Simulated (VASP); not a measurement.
Set up this calculation in VASP 6.6.1, as the native input.

| Property | Result |
| --- | --- |
| Task | single point |
| Functional | PBEsol |
| Potentials or basis | VASP PAW PBE potentials, release 64 (Cs_sv, Pb_d, Cl) |
| Cutoff | 400 eV |
| k mesh | 5 × 5 × 4 |
| Occupations | fermi-dirac, width 0.05 eV |
| Spin | no spin polarisation |
| Dipole correction | no |
| Further INCAR settings | ALGO = Normal; EDIFF = 1e-06; NBANDS = 30 |

The structure of CsPbCl3 lies in POSCAR:

```
CsPbCl3
1.0
    5.8816650000      0.0000000000      0.0000000000
    0.0000000000      5.8816650000      0.0000000000
    0.0000000000      0.0000000000      5.4187970000
Cs Pb Cl
1 1 3
Direct
    0.0000000000      0.0000000000      0.0000000000
    0.5000000000      0.5000000000      0.5000000000
    0.5000000000      0.5000000000      0.0000000000
    0.0000000000      0.5000000000      0.5000000000
    0.5000000000      0.0000000000      0.5000000000
```

The input as run:

INCAR

```
PREC = Accurate
ENCUT = 400
EDIFF = 1E-6
ISMEAR = -1
SIGMA = 0.05
LREAL = F
LASPH = T
NELM = 120
ALGO = Normal
ISIF = 2
LWAVE = F
LCHARG = T
GGA = PS
LELF = T
LVHAR = T
NBANDS = 30
GGA_COMPAT = F
```

KPOINTS

```
regular mesh
0
Gamma
  5 5 4
```

Potentials or basis: VASP PAW PBE potentials, release 64 (Cs_sv, Pb_d, Cl).

Launch:

```console
$ cat potpaw_PBE.64/Cs_sv/POTCAR potpaw_PBE.64/Pb_d/POTCAR potpaw_PBE.64/Cl/POTCAR > POTCAR
$ mpirun -np 1 vasp_std > vasp.out
```

Results of the run:

| Quantity | Value |
| --- | --- |
| Pressure | -0.9 GPa |
| Band gap on the k mesh | 2.37 eV |

Caveat: the PAW data sets were made with another functional, which shifts forces and pressure a little; spin-orbit coupling is left out, which moves the levels of the heavy elements.

Wall time 65 s on 1 thread of Intel Xeon 8481C, with other jobs on the host, peak memory 0.26 GiB.
